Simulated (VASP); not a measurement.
# CsSnI3 (Pm-3m) in VASP: settings compared, part 2 of 2

VASP 6.6.1.

**5. Relaxation of cell and atoms, r2SCAN**

POSCAR reads:

```
CsSnI3
1.0
    6.2980859396      0.0000000000      0.0000000000
    0.0000000000      6.2980859396      0.0000000000
    0.0000000000      0.0000000000      6.2980859396
Cs Sn I
1 1 3
Direct
    0.0000000000      0.0000000000      0.0000000000
    0.5000000000      0.5000000000      0.5000000000
    0.5000000000      0.5000000000      0.0000000000
    0.5000000000      0.0000000000      0.5000000000
    0.0000000000      0.5000000000      0.5000000000
```

INCAR.step1 reads:

```
ALGO     = Normal         # electronic algorithm
EDIFF    = 1E-4           # SCF threshold, eV
ENCUT    = 600            # plane-wave cutoff, eV
GGA      = PE             # functional
ISMEAR   = -1             # smearing method
LASPH    = True           # aspherical terms in the spheres
LCHARG   = False          # write CHGCAR
LREAL    = False          # projectors in reciprocal space
LWAVE    = True           # write WAVECAR
NELM     = 100            # most SCF steps
PREC     = Accurate       # precision mode
SIGMA    = 0.02           # smearing width, eV
```

INCAR.step2 reads:

```
ALGO     = Normal         # electronic algorithm
EDIFF    = 1E-6           # SCF threshold, eV
EDIFFG   = -0.005         # ionic threshold
ENCUT    = 600            # plane-wave cutoff, eV
IBRION   = 2              # ionic algorithm
ISIF     = 3              # what is computed and relaxed
ISMEAR   = -1             # smearing method
ISTART   = 1            
LASPH    = True           # aspherical terms in the spheres
LCHARG   = False          # write CHGCAR
LMIXTAU  = True         
LREAL    = False          # projectors in reciprocal space
LWAVE    = False          # write WAVECAR
METAGGA  = R2SCAN         # meta-GGA
NELM     = 100            # most SCF steps
NSW      = 80             # ionic steps
PREC     = Accurate       # precision mode
SIGMA    = 0.02           # smearing width, eV
```

KPOINTS reads:

```
k-points
0
Gamma
  4 4 4
```

Potentials or basis: VASP PAW PBE potentials, release 64 (Cs_sv, Sn_d, I).

The run is started by

```bash
cat potpaw_PBE.64/Cs_sv/POTCAR potpaw_PBE.64/Sn_d/POTCAR potpaw_PBE.64/I/POTCAR > POTCAR
cp INCAR.step1 INCAR
mpirun -np 1 vasp_std > vasp.out
cp INCAR.step2 INCAR
mpirun -np 1 vasp_std > vasp.out
```

OUTCAR:

```text
EDIFF = 1E-6
   EDIFFG = -0.005
   ENCUT = 600
   IBRION = 2
   ISIF = 3
   ISMEAR = -1
   ISTART = 1
   LASPH = True
   LREAL = False
   METAGGA = R2SCAN
   NELM = 100
   NSW = 80
   PREC = Accurate

 ion  position               nearest neighbor table
   1  0.000  0.000  0.000-
   2  0.500  0.500  0.500-   3 3.15   4 3.15   5 3.15   3 3.15   4 3.15   5 3.15
   3  0.500  0.500  0.000-   2 3.15   2 3.15
   4  0.500  0.000  0.500-   2 3.15   2 3.15
   5  0.000  0.500  0.500-   2 3.15   2 3.15

  LATTYP: Found a simple cubic cell.
 ALAT       =     6.2980859396

  Lattice vectors:

 A1 = (   6.2980859396,   0.0000000000,   0.0000000000)
 A2 = (   0.0000000000,   6.2980859396,   0.0000000000)
[... 172 lines left out ...]
  Direction    XX          YY          ZZ          XY          YZ          ZX
  --------------------------------------------------------------------------------------
  -------------------------------------------------------------------------------------
  Total       -0.6804269     -0.6804269     -0.6804269      0.0000000      0.0000000     -0.0000000
  in kB       -4.3638148     -4.3638148     -4.3638148      0.0000000      0.0000000     -0.0000000
  external PRESSURE =      -4.3638148 kB  Pullay stress =       0.0000000 kB
[... 104 lines left out ...]
--------------------------------------- Ionic step        4  -------------------------------------------

 number of electron      44.0000000 magnetization

 Free energy of the ion-electron system (eV)
  ---------------------------------------------------
  ext. energy  EPLUGINS =         0.00000000
  ---------------------------------------------------
  free energy    TOTEN  =      -128.63610965 eV

  energy without entropy =     -128.63610956  energy(sigma->0) =     -128.63610960

 E-fermi :   2.8565     XC(G=0):  -7.8276

 val. band max:        2.6143543095   @ k =   0.5000   0.5000   0.5000
 cond. band min:       3.1206431332   @ k =   0.5000   0.5000   0.5000
 fundamental gap:      0.5062888237
 Fermi energy:         2.8565168569

 k-point     1 :       0.0000    0.0000    0.0000
  band No.  band energies     occupation
      1     -20.4227      2.00000
      2     -20.2873      2.00000
      3     -20.2873      2.00000
      4     -20.2631      2.00000
      5     -20.2631      2.00000
      6     -20.2631      2.00000
[... 311 lines left out ...]
  FREE ENERGIE OF THE ION-ELECTRON SYSTEM (eV)
  ---------------------------------------------------
  free  energy   TOTEN  =      -128.6361096510 eV

  energy  without entropy=     -128.6361095568  energy(sigma->0) =     -128.63610960

 reached required accuracy - stopping structural energy minimisation
```

OUTCAR.step1:

```text
EDIFF = 1E-4
   ENCUT = 600
   GGA = PE
   ISMEAR = -1
   LASPH = True
   LREAL = False
[... 503 lines left out ...]
      3.14904      3.14904      0.00000         0.000000      0.000000      0.000000
      3.14904      0.00000      3.14904         0.000000      0.000000      0.000000
      0.00000      3.14904      3.14904         0.000000      0.000000      0.000000
 -----------------------------------------------------------------------------------
    total drift:                                0.000000     -0.000000      0.000000

  FREE ENERGIE OF THE ION-ELECTRON SYSTEM (eV)
  ---------------------------------------------------
  free  energy   TOTEN  =       -13.9750085666 eV

  energy  without entropy=      -13.9750084360  energy(sigma->0) =      -13.97500850
```

OSZICAR.step1:

```text
N       E                     dE             d eps       ncg     rms          rms(c)
DAV:   1     0.371135344839E+03    0.37114E+03   -0.19453E+04   520   0.167E+03
DAV:   2     0.356039605115E+02   -0.33553E+03   -0.32882E+03   612   0.323E+02
DAV:   3    -0.120303492347E+02   -0.47634E+02   -0.46285E+02   636   0.129E+02
DAV:   4    -0.142331598960E+02   -0.22028E+01   -0.21967E+01   614   0.305E+01
DAV:   5    -0.143015432187E+02   -0.68383E-01   -0.68349E-01   824   0.567E+00    0.388E+00
DAV:   6    -0.139998991317E+02    0.30164E+00   -0.52445E-01   638   0.390E+00    0.258E+00
DAV:   7    -0.139693252024E+02    0.30574E-01   -0.33879E-01   658   0.245E+00    0.103E+00
DAV:   8    -0.139749171157E+02   -0.55919E-02   -0.46442E-02   598   0.152E+00    0.278E-01
DAV:   9    -0.139746818055E+02    0.23531E-03   -0.36272E-03   624   0.458E-01    0.123E-01
DAV:  10    -0.139749621602E+02   -0.28035E-03   -0.86857E-04   596   0.166E-01    0.590E-02
DAV:  11    -0.139750085666E+02   -0.46406E-04   -0.32350E-04   490   0.128E-01
   1 F= -.13975009E+02 E0= -.13975009E+02  d E =-.130646E-06
```

It took 30 min on 1 thread of Intel Xeon 8259CL, shared host; peak memory 0.46 GiB.

What came out:

```yaml
Free_energy: -128.6361 eV
Relaxed_volume: 48.66 Å³/atom
Relaxed_cell: a = 6.243 Å, b = 6.243 Å, c = 6.243 Å, α = 90.00°, β = 90.00°, γ = 90.00°
Space_group_after_relaxing_to_0.1_Å: Pm-3m (No. 221)
Energy_gained_by_relaxing: 1.8 meV/atom
Ionic_steps: 4
Pressure_after_relaxing: 0.0 GPa
Band_gap_on_the_k_mesh: 0.51 eV
```

Step by step:
| step | energy change (eV) | largest force (eV/Å) | pressure (GPa) | volume (Å³) |
| --- | --- | --- | --- | --- |
| 1 | 0.0000 | 0.0000 | -0.44 | 249.82 |
| 2 | -0.0084 | 0.0000 | -0.11 | 244.93 |
| 3 | -0.0090 | 0.0000 | -0.02 | 243.55 |
| 4 | -0.0090 | 0.0000 | 0.01 | 243.28 |

Final structure:
```cif
data_structure
_symmetry_space_group_name_H-M 'P 1'
_symmetry_Int_Tables_number 1
_cell_length_a 6.2426
_cell_length_b 6.2426
_cell_length_c 6.2426
_cell_angle_alpha 90.000
_cell_angle_beta 90.000
_cell_angle_gamma 90.000
_cell_volume 243.28
loop_
_atom_site_label
_atom_site_type_symbol
_atom_site_fract_x
_atom_site_fract_y
_atom_site_fract_z
_atom_site_occupancy
Cs1 Cs 0.00000 0.00000 0.00000 1
Sn1 Sn 0.50000 0.50000 0.50000 1
I1 I 0.50000 0.50000 0.00000 1
I2 I 0.50000 0.00000 0.50000 1
I3 I 0.00000 0.50000 0.50000 1
```

Caveat: semilocal functionals underestimate gaps, and a narrow one can read as zero; the PAW data sets were made with another functional, which shifts forces and pressure a little; spin-orbit coupling is left out, which moves the levels of the heavy elements. A k mesh can miss the band edges.

**6. The runs side by side**

```csv
task,level,potentials or basis,cell,k mesh,cutoff (eV),smearing,grid for exact exchange (PRECFOCK),share of exact exchange,screening parameter,gap on the mesh (eV),pressure (GPa),relaxed volume (Å³/atom)
relaxation of cell and atoms,LDA,"VASP PAW LDA potentials, release 64 (Cs_sv, Sn_d, I)","relaxed from a = 6.298 Å, 5 atoms",4 × 4 × 4,600,fermi-dirac 0.02 eV,-,-,-,none,0.0,44.30
single point,HSE06,"VASP PAW PBE potentials, release 64 (Cs_sv, Sn_d, I)","a = 6.241 Å, 5 atoms",2 × 2 × 2,520,gaussian 0.01 eV,Fast,0.25,0.2079 1/Å,0.85,1.4,-
single point,PBE0,"VASP PAW PBE potentials, release 64 (Cs_sv, Sn_d, I)","a = 6.241 Å, 5 atoms",2 × 2 × 2,520,gaussian 0.01 eV,Fast,0.25,-,1.59,1.2,-
relaxation of cell and atoms,r2SCAN,"VASP PAW PBE potentials, release 64 (Cs_sv, Sn_d, I)","relaxed from a = 6.298 Å, 5 atoms",4 × 4 × 4,600,fermi-dirac 0.02 eV,-,-,-,0.51,0.0,48.66
```

Alike in all rows: no spin polarisation.

Caveats: some runs use coarse meshes; spin-orbit coupling is left out, which moves the levels of the heavy elements; the PAW data sets were made with another functional, which shifts forces and pressure a little (at least some runs); semilocal functionals underestimate gaps, and a narrow one can read as zero (at least some runs).

Total energies depend on the potentials used, so only differences within one code and one set of settings carry meaning.

The gap in the log of VASP goes by the Fermi energy; the results here count the filled bands.